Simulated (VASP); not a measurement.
Crystal: AlInAsP3.

```
Al In P As
1.0
     3.67032    0.00000    0.00000
     0.00000    3.67032    0.00000
     0.00000    0.00000    8.61252
Al In P As
1 1 3 1
Direct
  0.00000 0.00000 0.74548
  0.50000 0.50000 0.61440
  0.00000 0.00000 0.02657
  0.50000 0.50000 0.02486
  0.50000 0.50000 0.29461
  0.00000 0.00000 0.32310
```

The cell was generated, and may not be a known phase.

```yaml
Program: VASP 6.6.1
Task: relaxation of cell and atoms
Functional: PBE
Potentials_or_basis: VASP PAW PBE potentials, release 64 (Al, In_d, P, As)
Cutoff: 500 eV
k_mesh: 6 × 6 × 2
Occupations: gaussian, width 0.1 eV
Spin: no spin polarisation
```

At the start: pressure 0.5 GPa; volume 19.34 Å³/atom.

Q: How do energy, volume and symmetry change on relaxing?

A: Over 31 steps the energy falls by 61.1 meV/atom and the volume is 20.16 Å³/atom (+4.2 %); space group P4mm (No. 99, to 0.1 Å) before and after.

Step by step:
| step | energy change (eV) | largest force (eV/Å) | pressure (GPa) | volume (Å³) |
| --- | --- | --- | --- | --- |
| 1 | 0.0000 | 0.5423 | 0.51 | 116.02 |
| 2 | -0.0390 | 0.3423 | -0.33 | 117.04 |
| 3 | -0.0429 | 0.2519 | -0.64 | 117.42 |
| 4 | -0.0580 | 0.2169 | -0.01 | 116.35 |
| 5 | -0.0614 | 0.2083 | 0.50 | 115.56 |
| 6 | -0.0735 | 0.1247 | 0.20 | 115.90 |
| 7 | -0.0851 | 0.1401 | -0.26 | 116.65 |
| 8 | -0.0965 | 0.2171 | -0.16 | 116.59 |
| 9 | -0.1181 | 0.4200 | 0.13 | 116.37 |
| 10 | -0.1238 | 0.5775 | 0.36 | 116.24 |
| 11 | -0.1253 | 0.8463 | 0.88 | 115.93 |
| 12 | -0.1275 | 0.7172 | 0.61 | 116.10 |
| 13 | -0.1378 | 0.7564 | 0.59 | 116.31 |
| 14 | -0.1471 | 0.7848 | 0.56 | 116.65 |
| 15 | -0.1606 | 0.7009 | 0.38 | 117.01 |
| 16 | -0.1900 | 0.4567 | -0.12 | 118.10 |
| 17 | -0.1946 | 0.7900 | -0.92 | 120.30 |
| 18 | -0.2021 | 0.4611 | -0.59 | 119.30 |
| 19 | -0.2216 | 0.4745 | -0.46 | 119.18 |
| 20 | -0.2706 | 0.4995 | -0.13 | 118.79 |
| 21 | -0.3217 | 0.4487 | 0.84 | 117.88 |
| 22 | -0.3510 | 0.2884 | 0.24 | 119.52 |
| 23 | -0.3567 | 0.2329 | -0.14 | 120.79 |
| 24 | -0.3568 | 0.2036 | -0.10 | 120.64 |
| 25 | -0.3610 | 0.1176 | 0.12 | 120.54 |
| 26 | -0.3610 | 0.1156 | 0.13 | 120.54 |
| 27 | -0.3640 | 0.0773 | -0.01 | 120.85 |
| 28 | -0.3659 | 0.0589 | -0.20 | 121.31 |
| 29 | -0.3665 | 0.0556 | 0.15 | 120.73 |
| 30 | -0.3666 | 0.0501 | 0.06 | 120.88 |
| 31 | -0.3669 | 0.0334 | 0.03 | 120.94 |

Final structure:
```
Al In P As
1.0
     3.39453    0.00000    0.00000
     0.00000    3.39453    0.00000
     0.00000    0.00000   10.49577
Al In P As
1 1 3 1
Direct
  0.00000 0.00000 0.77898
  0.50000 0.50000 0.59753
  0.00000 0.00000 0.01103
  0.50000 0.50000 0.04503
  0.50000 0.50000 0.25971
  0.00000 0.00000 0.33674
```

Caveat: the k points lie up to 0.31 Å⁻¹ apart in the final cell, too coarse for converged energies and pressures of a metal; a cell axis changed by over 15 % at a fixed basis, so the end point is rough.

The PBE cell relaxation behind this (6 atoms in its input) took 13 min of wall time on one MPI rank of AMD EPYC 7R13 (Zen 3). The command was `mpirun -np 1 vasp_std > vasp.out`. The host was shared, so the time is rough.
